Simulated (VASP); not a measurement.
Input of a VASP 6.6.1 run:

INCAR

```
PREC     = Accurate       # precision mode
ENCUT    = 520            # plane-wave cutoff, eV
EDIFF    = 1E-6           # SCF threshold, eV
ISMEAR   = -1             # smearing method
SIGMA    = 0.01           # smearing width, eV
LREAL    = F              # projectors in reciprocal space
LASPH    = T              # aspherical terms in the spheres
NELM     = 120            # most SCF steps
ALGO     = Normal         # electronic algorithm
ISIF     = 2              # what is computed and relaxed
LWAVE    = F              # write WAVECAR
LCHARG   = T              # write CHGCAR
GGA      = PE             # functional
LELF     = T              # ELF
LVHAR    = T            
NBANDS   = 118            # bands
GGA_COMPAT= F
```

KPOINTS

```
Automatic mesh
0
Gamma
  2 2 2
  0.5 0.5 0.5
```

File POSCAR:

```
Sn8O15
1.0
    4.8274600300      4.8274600300      0.0000000000
   -4.8274600300      4.8274600300      0.0000000000
    0.0000000000      0.0000000000      6.4759066800
Sn O
8 15
Direct
    0.0805458700      0.4860389100      0.2282502700
    0.4733777200      0.0037334700      0.2493224100
   -0.0107918100      0.0007777100      0.0012324600
    0.5059597100      0.5020834000     -0.0043467500
   -0.0403557200      0.4917239600      0.7801527400
    0.5003799200      0.0026118200      0.7526229800
   -0.0085779700     -0.0161028100      0.4985366700
    0.5893773000      0.5048947700      0.4886254000
    0.0156582500      0.8033452200      0.2378304000
    0.4350198100      0.3183248400      0.2522488500
    0.0047048400      0.1921704000      0.2534508500
    0.4591888700      0.6932584900      0.2466244000
    0.2953838100      0.0048648100     -0.0108681300
    0.8097414700      0.4922966900      0.0443429100
    0.2029675200      0.4971361600     -0.0463424500
    0.6825694600      0.0086771100      0.0148502600
   -0.0276962100      0.8049314500      0.7610457800
    0.5167447500      0.3076537600      0.7506331600
   -0.0214776800      0.1906458300      0.7476663300
    0.5158479700      0.6970856800      0.7519003100
    0.2958955800     -0.0022633300      0.5109442900
    0.9833825400      0.5372544400      0.4932995900
    0.6838958100     -0.0000791400      0.4885113200
```

Potentials or basis: VASP PAW PBE potentials, release 64 (Sn_d, O).

The run is started by

```sh
$ cat potpaw_PBE.64/Sn_d/POTCAR potpaw_PBE.64/O/POTCAR > POTCAR
$ mpirun -np 1 vasp_std > vasp.out
```

Question: What does it give for the pressure?

Answer: 5.3 GPa.

Question: What does it give for the largest force?

Answer: 0.088 eV/Å.

Question: Predict the band gap on the k mesh.

Answer: 1.42 eV.

Forces in eV/Å, atoms in the order of the input:
```
Sn   0.027 -0.015 -0.008
Sn   0.012 -0.030 -0.011
Sn  -0.012  0.009  0.005
Sn   0.007  0.026 -0.014
Sn   0.010  0.042 -0.034
Sn  -0.003  0.001  0.006
Sn   0.006 -0.027  0.025
Sn   0.016  0.064  0.013
O    0.009 -0.027  0.008
O    0.057 -0.045  0.023
O    0.018  0.023 -0.024
O   -0.059 -0.005 -0.041
O   -0.051 -0.003  0.023
O   -0.037 -0.064 -0.017
O   -0.007  0.043 -0.032
O    0.003  0.018  0.015
O    0.013 -0.042 -0.014
O    0.037 -0.063  0.049
O    0.016  0.013 -0.001
O   -0.050  0.059  0.006
O   -0.008 -0.005  0.009
O   -0.012  0.014  0.048
O    0.007  0.013 -0.033
```

Caveat: spin-orbit coupling is left out, which moves the levels of the heavy elements.

Timing: the PBE single point behind this (23 atoms in its input) needed 6.2 min of wall time on one MPI rank of virtual AMD Turin. The host was shared with other jobs.
